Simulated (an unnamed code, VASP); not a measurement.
**LaBe2: VASP beside the unnamed code**

INCAR

```
SYSTEM = LaBe2
ALGO     = Normal         ! electronic algorithm
EDIFF    = 1E-7           ! SCF threshold, eV
EDIFFG   = -0.08          ! ionic threshold
ENCUT    = 600            ! plane-wave cutoff, eV
GGA      = PE             ! functional
IBRION   = 2              ! ionic algorithm
ISIF     = 3              ! what is computed and relaxed
ISMEAR   = 0              ! smearing method
LASPH    = .True.         ! aspherical terms in the spheres
LCHARG   = .False.        ! write CHGCAR
LREAL    = .False.        ! projectors in reciprocal space
LWAVE    = .False.        ! write WAVECAR
NELM     = 80             ! most SCF steps
NSW      = 36             ! ionic steps
PREC     = Accurate       ! precision mode
SIGMA    = 0.2            ! smearing width, eV
```

The input KPOINTS:

```
k-points
0
Gamma
  6 6 6
  0 0 0
```

File POSCAR:

```
LaBe2
1.0
   -1.9406037100      1.9406037100      6.2068857700
    1.9406037100     -1.9406037100      6.2068857700
    1.9406037100      1.9406037100     -6.2068857700
La Be
2 4
Direct
    0.7500000000      0.2500000000      0.5000000000
    0.0000000000      0.0000000000      0.0000000000
    0.1658638300      0.6658638300      0.5000000000
    0.5841361700      0.5841361700      0.0000000000
    0.3341361700      0.8341361700      0.5000000000
    0.4158638300      0.4158638300      0.0000000000
```

Input for the unnamed code:

```yaml
crystal:
  lattice:
    - [-1.94060371, 1.94060371, 6.20688577]
    - [1.94060371, -1.94060371, 6.20688577]
    - [1.94060371, 1.94060371, -6.20688577]
  atoms:
    - { symbol: La, position: [0.75, 0.25, 0.5] }
    - { symbol: La, position: [0.0, 0.0, 0.0] }
    - { symbol: Be, position: [0.16586383, 0.66586383, 0.5] }
    - { symbol: Be, position: [0.58413617, 0.58413617, 0.0] }
    - { symbol: Be, position: [0.33413617, 0.83413617, 0.5] }
    - { symbol: Be, position: [0.41586383, 0.41586383, 0.0] }
basis:
  ecutwfc: 420
kpoints:
  mp_grid: { grid: [6, 6, 6] }
hamiltonian:
  xc: pbe
scf:
  occupations: { method: gaussian, width: 0.2 }
  lower_state_search: "off"
output:
  forces: true
  stress: true
  eigenvalues: true
relax:
  adjacent_minimum: "off"
  f_tol: 0.08
  max_steps: 16
  cell: { stress_tol: 0.8 }
```

Change from the starting cell: species swapped into the EuSi2 type (I4_1/amd, No. 141).

Alike in both runs: task relaxation of cell and atoms; functional PBE; k mesh 6 × 6 × 6; occupations gaussian, width 0.2 eV; no spin polarisation.

|  | VASP | unnamed code |
| --- | --- | --- |
| version | VASP 6.6.1 | unnamed code |
| potentials or method | VASP PAW PBE potentials, release 64 (La, Be), cutoff 600 eV | scalar-relativistic, plane waves, PAW |
| valence electrons in the cell | 30 | 30 |

|  | VASP | unnamed code | unnamed code less VASP |
| --- | --- | --- | --- |
| gap on the k mesh at the Fermi level, each at its own relaxed structure (eV) | none | none | - |
| relaxed volume (Å³/atom) | 19.37 | 19.30 | -0.069 |
| relaxed length of the cell vector where the two differ most in proportion (Å) | 7.315 | 7.328 | +0.0134 |

A gap of «none» marks a metal or a gap that the smearing closes.

The k mesh is coarse, so the values compare programs but aren't converged. Spin-orbit coupling is off throughout. Noted on VASP's run: the volume moved by over 15 %.

Time and hardware:

- unnamed code: 40 s of wall time on 1 thread of an Intel Xeon at 2.7 GHz, started by `dft run input.yaml --threads 1 --pin off --max-ram 2560MiB --backend cpu --events-out ev --progress --plain --runs-dir out`.

Each run was timed once on a host shared with other jobs, which can slow it. The unnamed code's time covers its whole relaxation, of 5 steps. The unnamed code was a development build.
